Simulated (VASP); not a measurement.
A run of VASP 6.6.1:

The input POSCAR:

```
CsH
1.0
    3.8184085400      0.0000000000      0.0000000000
    0.0000000000      3.8184085400      0.0000000000
    0.0000000000      0.0000000000      3.7993164973
Cs H
1 1
Direct
    0.0000000000      0.0000000000      0.0000000000
    0.5000000000      0.5000000000      0.5000000000
```

INCAR.step1

```
SYSTEM = CsH
ALGO = Normal ; EDIFF = 1E-5
ENCUT = 550 ; GGA = PE
GGA_COMPAT = .FALSE. ; ISMEAR = 0
LASPH = .TRUE. ; LCHARG = .FALSE.
LREAL = .FALSE. ; LWAVE = .TRUE.
NBANDS = 12 ; NELM = 120
PREC = Accurate ; SIGMA = 0.01
```

The input INCAR.step2:

```
SYSTEM = CsH
ALGO = Normal ; EDIFF = 1E-6
ENCUT = 550 ; GGA_COMPAT = .FALSE.
ISIF = 2 ; ISMEAR = 0
ISTART = 1 ; LASPH = .TRUE.
LCHARG = .FALSE. ; LMIXTAU = .TRUE.
LREAL = .FALSE. ; LWAVE = .FALSE.
METAGGA = R2SCAN ; NBANDS = 12
NELM = 120 ; PREC = Accurate
SIGMA = 0.01
```

KPOINTS

```
k-points
0
G
  6 6 6
  0 0 0
```

Potentials or basis: VASP PAW PBE potentials, release 64 (Cs_sv, H).

Launch:

```bash
$ cat potpaw_PBE.64/Cs_sv/POTCAR potpaw_PBE.64/H/POTCAR > POTCAR
$ cp INCAR.step1 INCAR
$ mpirun -np 1 vasp_std > vasp.out
$ cp INCAR.step2 INCAR
$ mpirun -np 1 vasp_std > vasp.out
```

Hardware: 1 thread of Intel(R) Xeon(R) Processor (Emerald Rapids), on a shared host.

Problem. How long does it take, and how much memory?

Solution. Run time: 2.6 min on 1 thread of Intel(R) Xeon(R) Processor (Emerald Rapids), on a shared host, peak memory 0.18 GiB. Counts: k points 40.
